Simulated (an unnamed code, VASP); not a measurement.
PdSeO: VASP beside the unnamed code

POSCAR

```
PdSeO
1.0
    3.3791011829      0.0000000000      0.0000000000
   -1.6895505914      2.9263874663      0.0000000000
    0.0000000000      0.0000000000     29.3526821848
Pd O Se
1 1 1
Direct
    0.0000000000      0.0000000000      0.3116441162
    0.3333333333      0.6666666667      0.3434221421
    0.6666666667      0.3333333333      0.2647815372
```

File INCAR.step1:

```
ALGO = Normal
DIPOL = 0.5 0.5 0.307
EDIFF = 1E-5
ENCUT = 520
GGA = PE
IDIPOL = 3
ISIF = 2
ISMEAR = 0
LASPH = True
LCHARG = False
LDIPOL = True
LREAL = False
LWAVE = True
NBANDS = 18
NELM = 60
PREC = Accurate
SIGMA = 0.01
```

File INCAR.step2:

```
AEXX = 0.1
ALGO = Normal
DIPOL = 0.5 0.5 0.307
EDIFF = 1E-7
ENCUT = 520
IDIPOL = 3
ISIF = 2
ISMEAR = 0
ISTART = 1
LASPH = True
LCHARG = False
LDIPOL = True
LHFCALC = True
LMIXTAU = True
LREAL = False
LWAVE = False
METAGGA = R2SCAN
NBANDS = 18
NELM = 60
PREC = Accurate
PRECFOCK = Normal
SIGMA = 0.01
```

KPOINTS

```
k-points
0
Gamma
  6 6 1
```

Input for the unnamed code:

```yaml
crystal:
  lattice:
    - [3.3791011829, 0.0, 0.0]
    - [-1.6895505914, 2.9263874663, 0.0]
    - [0.0, 0.0, 29.3526821848]
  atoms:
    - { symbol: Pd, position: [0.0, 0.0, 0.3116441162] }
    - { symbol: O, position: [0.3333333333, 0.6666666667, 0.3434221421] }
    - { symbol: Se, position: [0.6666666667, 0.3333333333, 0.2647815372] }
  periodic: [true, true, false]
kpoints:
  mp_grid: { grid: [6, 6, 1] }
  band_path:
    path:
      - [0.0, 0.0, 0.0]
      - [0.5, 0.0, 0.0]
      - [0.3333333333, 0.3333333333, 0.0]
      - [-0.135417, 0.270833, 0.0]
    npoints: 1
hamiltonian:
  xc: r2scanh
scf:
  occupations: { method: fixed }
  n_extra_bands: 4
output:
  forces: true
  stress: true
  eigenvalues: true
```

Alike in both runs: task single point; functional r2SCANh; k mesh 6 × 6 × 1; no spin polarisation.

|  | VASP | unnamed code |
| --- | --- | --- |
| version | VASP 6.6.1 | unnamed code |
| potentials or method | VASP PAW PBE potentials, release 64 (Pd, O, Se) | plane waves, PAW |
| plane-wave cutoff (eV) | 520 | 500 |
| occupations | gaussian, width 0.01 eV | fixed |
| valence electrons in the cell | 22 | 40 |

|  | VASP | unnamed code | unnamed code less VASP |
| --- | --- | --- | --- |
| gap on the k mesh at the Fermi level (eV) | 1.14 | 1.14 | -0.004 |
| rms of the force components (eV/Å) | 0.083 | 0.098 | +0.0146 |

VASP's potentials were made for PBE, not for r2SCANh. Atom by atom the forces differ by 0.016 eV/Å (rms over components). VASP's potentials hold 22 valence electrons a cell and the unnamed code's 40, so a difference there can come from the potentials and not from the codes. The unnamed code's warnings: stress exchange threshold loose, stress scf threshold loose.

Run times:

|  | VASP | unnamed code |
| --- | --- | --- |
| wall time | not given | 153 s |
| run on | 1 core | 4 threads |
| processor | Intel Xeon Platinum 8259CL (Skylake/Cascade Lake) | Arm Neoverse V2 |
| launch command | `mpirun -np 1 vasp_std > vasp.out` | `dft run input.yaml --threads 4 --pin off --max-ram 5529MiB --backend cpu --events-out ev --progress --plain --runs-dir out` |

Each run was timed once on a shared host, so it is rough. A time includes anything else that the run computed. The unnamed code was a development build.
